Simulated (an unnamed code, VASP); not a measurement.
# One calculation of Si3S2, two programs

File INCAR:

```
SYSTEM = Si3S2
ALGO = Normal ; EDIFF = 1E-6
EDIFFG = -0.01 ; ENCUT = 600
GGA = PE ; IBRION = 2
ISIF = 3 ; ISMEAR = 0
LASPH = .True. ; LCHARG = .False.
LREAL = .False. ; LWAVE = .False.
NELM = 100 ; NSW = 100
PREC = Accurate ; SIGMA = 0.1
```

File KPOINTS:

```
k-points
0
Gamma
  8 8 8
  0 0 0
```

Contents of POSCAR:

```
Si3S2
1.0
    4.5329198600      0.0000000000      0.0000000000
    0.0000000000      4.5329198600      0.0000000000
    0.0000000000      0.0000000000      4.5329198600
Si S
3 2
Direct
    0.5000000000      0.0000000000      0.0000000000
    0.0000000000      0.5000000000      0.0000000000
    0.0000000000      0.0000000000      0.5000000000
    0.5000000000      0.5000000000      0.5000000000
    0.0000000000      0.0000000000      0.0000000000
```

Input for the unnamed code:

```yaml
crystal:
  lattice:
    - [4.53291986, 0.0, 0.0]
    - [0.0, 4.53291986, 0.0]
    - [0.0, 0.0, 4.53291986]
  atoms:
    - { symbol: Si, position: [0.5, 0.0, 0.0] }
    - { symbol: Si, position: [0.0, 0.5, 0.0] }
    - { symbol: Si, position: [0.0, 0.0, 0.5] }
    - { symbol: S, position: [0.5, 0.5, 0.5] }
    - { symbol: S, position: [0.0, 0.0, 0.0] }
basis:
  ecutwfc: 420
kpoints:
  mp_grid: { grid: [8, 8, 8] }
hamiltonian:
  xc: pbe
scf:
  occupations: { method: gaussian, width: 0.1 }
output:
  forces: true
  stress: true
  eigenvalues: true
  write_density: true
  write_potential: true
  elf: true
  volumetric_format: npy
relax:
  adjacent_minimum: "off"
  f_tol: 0.01
  max_steps: 80
  cell: { stress_tol: 0.05 }
```

Change from the starting cell: species swapped into the Tl2F3 type (Pm-3m, No. 221).

Alike in both runs: task relaxation of cell and atoms; functional PBE; k mesh 8 × 8 × 8; occupations gaussian, width 0.1 eV; no spin polarisation.

```csv
,VASP,unnamed code
version,VASP 6.6.1,unnamed code
potentials or method,"VASP PAW PBE potentials, release 64 (Si, S)","scalar-relativistic, plane waves, PAW"
plane-wave cutoff (eV),600,420
valence electrons in the cell,24,24
```

```tsv
	VASP	unnamed code	unnamed code less VASP
gap on the k mesh at the Fermi level, each at its own relaxed structure (eV)	none	none	-
relaxed volume (Å³/atom)	21.20	21.14	-0.068
relaxed length of the cell vector where the two differ most in proportion (Å)	4.733	4.728	-0.0051
```

A gap of «none» marks a metal or a gap that the smearing closes.

Run times:

|  | unnamed code | VASP |
| --- | --- | --- |
| wall time | 71 s | not given |
| run on | 1 thread | 1 core |
| processor | AMD EPYC (Zen 3) | Intel Xeon Platinum 8488C (Sapphire Rapids) |
| launch command | `dft run input.yaml --threads 1 --pin off --max-ram 2560MiB --backend cpu --events-out ev --progress --plain --runs-dir out` | `mpirun -np 1 vasp_std > vasp.out` |

Each time is that of a single run on a shared host, so it is rough. The unnamed code's time covers its whole relaxation, of 7 steps. The unnamed code was a development build.
